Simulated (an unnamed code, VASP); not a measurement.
InP in VASP and in the unnamed code

```
CELL_PARAMETERS angstrom
0.00000 2.94719 2.94719
2.94719 0.00000 2.94719
2.94719 2.94719 0.00000
ATOMIC_POSITIONS crystal
In 0.00000 0.00000 0.00000
P 0.25000 0.25000 0.25000
```

Alike in both runs: functional PBE; dispersion D3(BJ); k mesh 8 × 8 × 8; occupations gaussian, width 0.02 eV; no spin polarisation.

The unnamed code relaxed the structure, and its values are those at the end. VASP's run is a single point on that final structure, the one shown.

```csv
,VASP,unnamed code
version,VASP 6.6.1,unnamed code
potentials or method,"VASP PAW PBE potentials, release 64 (In_d, P)","scalar-relativistic, plane waves, PAW"
plane-wave cutoff (eV),500,420
valence electrons in the cell,18,18
```

The unnamed code gave:

```
gap on the k mesh at the Fermi level (eV) : 0.62
least direct gap on the mesh (eV)         : 0.62
pressure (GPa)                            : 0.0
```

Question: Estimate VASP's values.

Answer: gap on the k mesh at the Fermi level (eV): 0.62; least direct gap on the mesh (eV): 0.62; pressure (GPa): -0.1.

Time and hardware:

- unnamed code: 1.1 s of wall time on 8 threads of an AMD EPYC 7R43 (Zen 3), started by `dft run input.yaml --threads 8 --pin off --max-ram 24576MiB --backend cpu --events-out ev --progress --plain --runs-dir out`.

Each time is that of a single run on a host shared with other jobs, which can slow it. The unnamed code's time covers its whole relaxation, of 3 steps. The unnamed code was a development build.
